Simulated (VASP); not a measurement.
# Ag (Fm-3m) in VASP: relaxation of cell and atoms with PBE

Aim: the relaxation of cell and atoms of Ag with PBE.

Program: VASP 6.6.1. These are calculated values, not measurements. Logs are shortened: lines on timing, memory, paths and dates and some standing lists are left out, and cuts for length are marked.

## (1) The cell of the first run

It takes space group Fm-3m (No. 225, cubic). Conventional cell: a = 4.147 Å, b = 4.147 Å, c = 4.147 Å, α = 90.00°, β = 90.00°, γ = 90.00°. Ag (site symmetry m-3m) has 12 Ag at 2.93 Å within 3.9 Å.

## (2) Relaxation of cell and atoms, PBE

INCAR reads:

```
PREC     = Accurate       # precision mode
ENCUT    = 500            # plane-wave cutoff, eV
EDIFF    = 1E-7           # SCF threshold, eV
ISMEAR   = -1             # smearing method
SIGMA    = 0.08           # smearing width, eV
LREAL    = F              # projectors in reciprocal space
LASPH    = T              # aspherical terms in the spheres
NELM     = 120            # most SCF steps
ALGO     = Normal         # electronic algorithm
ISIF     = 3              # what is computed and relaxed
LWAVE    = F              # write WAVECAR
LCHARG   = F              # write CHGCAR
GGA      = PE             # functional
IBRION   = 2              # ionic algorithm
NSW      = 60             # ionic steps
EDIFFG   = -0.005         # ionic threshold
GGA_COMPAT= F            
NELMIN   = 4
```

KPOINTS reads:

```
Automatic mesh
0
Gamma
  18 18 18
```

POSCAR reads:

```
Ag
1.0
    0.0000000000      2.0734371548      2.0734371548
    2.0734371548      0.0000000000      2.0734371548
    2.0734371548      2.0734371548      0.0000000000
Ag
1
Direct
    0.0000000000      0.0000000000      0.0000000000
```

Potentials or basis: VASP PAW PBE potentials, release 64 (Ag).

On the command line:

```bash
$ cat potpaw_PBE.64/Ag/POTCAR > POTCAR
$ mpirun -np 1 vasp_std > vasp.out
```

OUTCAR:

```text
PREC = Accurate
   ENCUT = 500
   EDIFF = 1E-7
   ISMEAR = -1
   LREAL = F
   LASPH = T
   NELM = 120
   ISIF = 3
   GGA = PE
   IBRION = 2
   NSW = 60
   EDIFFG = -0.005
   NELMIN = 4

 ion  position               nearest neighbor table
   1  0.000  0.000  0.000-

  LATTYP: Found a face centered cubic cell.
 ALAT       =     4.1468743096

  Lattice vectors:

 A1 = (   0.0000000000,   2.0734371548,   2.0734371548)
 A2 = (   2.0734371548,   0.0000000000,   2.0734371548)
 A3 = (   2.0734371548,   2.0734371548,   0.0000000000)

Analysis of symmetry for initial positions (statically):
=====================================================================
 Subroutine PRICEL returns:
 Original cell was already a primitive cell.

 Routine SETGRP: Setting up the symmetry group for a
 face centered cubic supercell.

 Subroutine GETGRP returns: Found 48 space group operations
 (whereof 48 operations were pure point group operations)
 out of a pool of 48 trial point group operations.

The static configuration has the point symmetry O_h .

Analysis of symmetry for dynamics (positions and initial velocities):
=====================================================================
 Subroutine PRICEL returns:
 Original cell was already a primitive cell.

 Routine SETGRP: Setting up the symmetry group for a
 face centered cubic supercell.

 Subroutine GETGRP returns: Found 48 space group operations
 (whereof 48 operations were pure point group operations)
 out of a pool of 48 trial point group operations.

The dynamic configuration has the point symmetry O_h .

 Subroutine INISYM returns: Found 48 space group operations
 (whereof 48 operations are pure point group operations),
 and found     1 'primitive' translations

----------------------------------------------------------------------------------------

                                     Primitive cell

  volume of cell :      17.8280

  direct lattice vectors                    reciprocal lattice vectors
     0.000000000  2.073437155  2.073437155    -0.241145481  0.241145481  0.241145481
     2.073437155  0.000000000  2.073437155     0.241145481 -0.241145481  0.241145481
     2.073437155  2.073437155  0.000000000     0.241145481  0.241145481 -0.241145481

  length of vectors
     2.932282945  2.932282945  2.932282945     0.417676225  0.417676225  0.417676225

  position of ions in fractional coordinates (direct lattice)
     0.000000000  0.000000000  0.000000000

  ion indices of the primitive-cell ions
   primitive index   ion index
                 1           1

----------------------------------------------------------------------------------------

 KPOINTS: Automatic mesh

Automatic generation of k-mesh.
 Grid dimensions read from file:
 generate k-points for:   18   18   18

 Generating k-lattice:

  Cartesian coordinates                     Fractional coordinates (reciprocal lattice)
    -0.013396971  0.013396971  0.013396971     0.055555556  0.000000000  0.000000000
     0.013396971 -0.013396971  0.013396971     0.000000000  0.055555556  0.000000000
     0.013396971  0.013396971 -0.013396971     0.000000000  0.000000000  0.055555556

  Length of vectors
     0.023204235  0.023204235  0.023204235

  Shift w.r.t. Gamma in fractional coordinates (k-lattice)
     0.000000000  0.000000000  0.000000000

 Subroutine IBZKPT returns following result:
 ===========================================

 Found    195 irreducible k-points:

 Following reciprocal coordinates:
            Coordinates               Weight
  0.000000  0.000000  0.000000      1.000000
  0.055556  0.000000  0.000000      8.000000
  0.111111  0.000000  0.000000      8.000000
  0.166667  0.000000  0.000000      8.000000
  0.222222  0.000000  0.000000      8.000000
  0.277778  0.000000  0.000000      8.000000
[... 16 lines left out ...]
 -0.277778  0.055556  0.000000     24.000000
 -0.222222  0.055556  0.000000     24.000000
 [... further k-points ...]
   k-points           NKPTS =    195   k-points in BZ     NKDIM =    195   number of bands    NBANDS=      9
   number of dos      NEDOS =    301   number of ions     NIONS =      1
   total plane-waves  NPLWV =  13824
   dimension x,y,z NGX =    24 NGY =   24 NGZ =   24
   dimension x,y,z NGXF=    48 NGYF=   48 NGZF=   48
   ions per type =               1
   NGX,Y,Z   is equivalent  to a cutoff of  13.61, 13.61, 13.61 a.u.
   NGXF,Y,Z  is equivalent  to a cutoff of  27.21, 27.21, 27.21 a.u.
 SYSTEM =  unknown system
   PREC   = accura    normal or accurate (medium, high low for compatibility)
   ISTART =      0    job   : 0-new  1-cont  2-samecut
   ICHARG =      2    charge: 1-file 2-atom 10-const
   ISPIN  =      1    spin polarized calculation?
   LNONCOLLINEAR =      F non collinear calculations
   LSORBIT =      F    spin-orbit coupling
   LASPH  =      T    aspherical Exc in radial PAW
   ENCUT  =  500.0 eV  36.75 Ry    6.06 a.u.   5.35  5.35  5.35*2*pi/ulx,y,z
   NELM   =    120;   NELMIN=  4; NELMDL= -5     # of ELM steps
   EDIFF  = 0.1E-06   stopping-criterion for ELM
   LREAL  =      F    real-space projection
   EDIFFG = -.5E-02   stopping-criterion for IOM
   NSW    =     60    number of steps for IOM
   IBRION =      2    ionic relax: 0-MD 1-quasi-New 2-CG
   NFREE  =      1    steps in history (QN), initial steepest desc. (CG)
   ISIF   =      3    stress and relaxation
   ISYM   =      2    0-nonsym 1-usesym 2-fastsym
   POTIM  = 0.5000    time-step for ionic-motion
   TEBEG  =    0.0;   TEEND  =   0.0 temperature during run
   PSTRESS=    0.0 pullay stress
   NELECT =      11.0000    total number of electrons
   NUPDOWN=      -1.0000    fix difference up-down
   EMIN   =  10.00;   EMAX   =-10.00  energy-range for DOS
   EFERMI =   0.00;   METHOD = LEGACY
   ISMEAR =    -1;   SIGMA  =   0.08  broadening in eV -4-tet -1-fermi 0-gaus
   EFERMI_NEDOS =   21; number of points for ismear=-14 and -15
   IALGO  =     38    algorithm
   IMIX   =      4    mixing-type and parameters
     AMIX     =   0.40;   BMIX     =  1.00
     AMIX_MAG =   1.60;   BMIX_MAG =  1.00
  volume/ion in A,a.u.               =      17.83       120.31
  Fermi-wavevector in a.u.,A,eV,Ry     =   1.393707  2.633725 26.428222  1.942420
  Thomas-Fermi vector in A             =   2.517327
   LORBIT       =      0    0 simple, 1 ext, 2 COOP (PROOUT), +10 PAW based schemes
   GGA     = PE    functional components
   LHFCALC =     F    Hartree Fock is set to
   AEXX    =    0.0000 exact exchange contribution
   IVDW    =     0    specifies the selected vdW correction
   LEPSILON=     F    determine dielectric tensor
   LRPA    =     F    only Hartree local field effects (RPA)
 conjugate gradient relaxation of ions
 non-spin polarized calculation
  energy-cutoff  :      500.00
  volume of cell :       17.83
 maximum number of plane-waves:       467
 NGX is ok and might be reduce to    24

 number of electron      11.0000000 magnetization

 Free energy of the ion-electron system (eV)
  ---------------------------------------------------
  ext. energy  EPLUGINS =         0.00000000
  ---------------------------------------------------
  free energy    TOTEN  =        -2.72262715 eV

  energy without entropy =       -2.71786560  energy(sigma->0) =       -2.72024637

 E-fermi :   7.8136     XC(G=0): -11.9454

 val. band max:        7.7639682728   @ k =   0.5000   0.1667   0.0556
 cond. band min:       7.9041757339   @ k =   0.5000   0.3333   0.1111
 fundamental gap:      0.1402074611
 Fermi energy:         7.8136072856

 k-point     1 :       0.0000    0.0000    0.0000
  band No.  band energies     occupation
      1       0.3798      2.00000
      2       3.1760      2.00000
      3       3.1760      2.00000
      4       3.1760      2.00000
      5       4.1309      2.00000
      6       4.1309      2.00000
      7      23.7467      0.00000
      8      27.0610      0.00000
      9      27.0610      0.00000

 k-point     2 :       0.0556    0.0000    0.0000
  band No.  band energies     occupation
      1       0.4732      2.00000
      2       3.1556      2.00000
      3       3.2011      2.00000
      4       3.2011      2.00000
      5       4.1214      2.00000
      6       4.1214      2.00000
      7      23.7517      0.00000
      8      26.2198      0.00000
      9      27.0863      0.00000

 k-point     3 :       0.1111    0.0000    0.0000
  band No.  band energies     occupation
      1       0.7431      2.00000
      2       3.1083      2.00000
      3       3.2664      2.00000
      4       3.2664      2.00000
      5       4.1029      2.00000
      6       4.1029      2.00000
      7      23.3936      0.00000
      8      24.9042      0.00000
      9      27.1406      0.00000

 k-point     4 :       0.1667    0.0000    0.0000
  band No.  band energies     occupation
      1       1.1472      2.00000
      2       3.0878      2.00000
      3       3.3390      2.00000
      4       3.3390      2.00000
      5       4.1076      2.00000
      6       4.1076      2.00000
      7      21.7711      0.00000
      8      24.5677      0.00000
      9      27.1595      0.00000
[... 205 lines left out ...]
 k-point    22 :      -0.3333    0.0556    0.0000
  band No.  band energies     occupation
      1       1.8592      2.00000
      2       3.2413      2.00000
      3       3.2889      2.00000
      4       4.3231      2.00000
      5       4.4782      2.00000
      6       5.4004      2.00000
      7      14.9088      0.00000
      8      23.2284      0.00000
      9      24.9605      0.00000

 k-point    23 :      -0.2778    0.0556    0.0000
  band No.  band energies     occupation
      1       1.8785      2.00000
      2       3.2998      2.00000
      3       3.3563      2.00000
      4       3.8017      2.00000
      5       4.2668      2.00000
      6       4.7530      2.00000
      7      16.9377      0.00000
      8      23.5166      0.00000
      9      25.4741      0.00000

 k-point    24 :      -0.2222    0.0556    0.0000
  band No.  band energies     occupation
      1       1.7405      2.00000
      2       3.2009      2.00000
      3       3.4034      2.00000
      4       3.4303      2.00000
      5       4.0899      2.00000
      6       4.4328      2.00000
      7      19.0500      0.00000
      8      23.8046      0.00000
      9      26.0183      0.00000

 [... further k-points ...]

------------------------ aborting loop because EDIFF is reached ----------------------------------------

  FORCE on cell =-STRESS in cart. coord.  units (eV):
  Direction    XX          YY          ZZ          XY          YZ          ZX
  --------------------------------------------------------------------------------------
  -------------------------------------------------------------------------------------
  Total       -0.0014044     -0.0014044     -0.0014044     -0.0000000      0.0000000     -0.0000000
  in kB       -0.1262082     -0.1262082     -0.1262082     -0.0000000      0.0000000     -0.0000000
  external PRESSURE =      -0.1262082 kB  Pullay stress =       0.0000000 kB

 VOLUME and BASIS-vectors are now :
 -----------------------------------------------------------------------------
  energy-cutoff  :      500.00
  volume of cell :       17.83
      direct lattice vectors                 reciprocal lattice vectors
     0.000000000  2.073437155  2.073437155    -0.241145481  0.241145481  0.241145481
     2.073437155  0.000000000  2.073437155     0.241145481 -0.241145481  0.241145481
     2.073437155  2.073437155  0.000000000     0.241145481  0.241145481 -0.241145481

 POSITION                                       TOTAL-FORCE (eV/Angst)
 -----------------------------------------------------------------------------------
      0.00000      0.00000      0.00000         0.000000      0.000000     -0.000000
 -----------------------------------------------------------------------------------
    total drift:                               -0.000000      0.000000      0.000000

  FREE ENERGIE OF THE ION-ELECTRON SYSTEM (eV)
  ---------------------------------------------------
  free  energy   TOTEN  =        -2.7226271474 eV

  energy  without entropy=       -2.7178655976  energy(sigma->0) =       -2.72024637

 reached required accuracy - stopping structural energy minimisation
```

Run time: 16 s. Hardware: 1 thread of Intel Xeon (Emerald Rapids), shared host; peak memory 0.16 GiB.

Results:

```
Free energy             : -2.7226 eV
Pressure after relaxing : 0.0 GPa
Band gap on the k mesh  : zero (an odd number of electrons rules out a gap without spin polarisation)
```

Final structure:
```xyz
1
Lattice="0.0000 2.0734 2.0734 2.0734 0.0000 2.0734 2.0734 2.0734 0.0000" Properties=species:S:1:pos:R:3 pbc="T T T"
Ag    0.0000    0.0000    0.0000
```

Levels at points of the mesh, in eV from the Fermi level:
```csv
k point,band 4,band 5,band 6,band 7,band 8,band 9
"(0.00, 0.00, 0.00)",-4.64,-3.68,-3.68,15.93,19.25,19.25
"(0.50, 0.00, 0.00)",-2.95,-2.95,-0.27,3.38,15.16,17.42
"(0.50, 0.50, 0.00)",-2.76,-2.76,1.66,6.41,10.45,10.45
```

The gap in the log of VASP goes by the Fermi energy; the results here count the filled bands.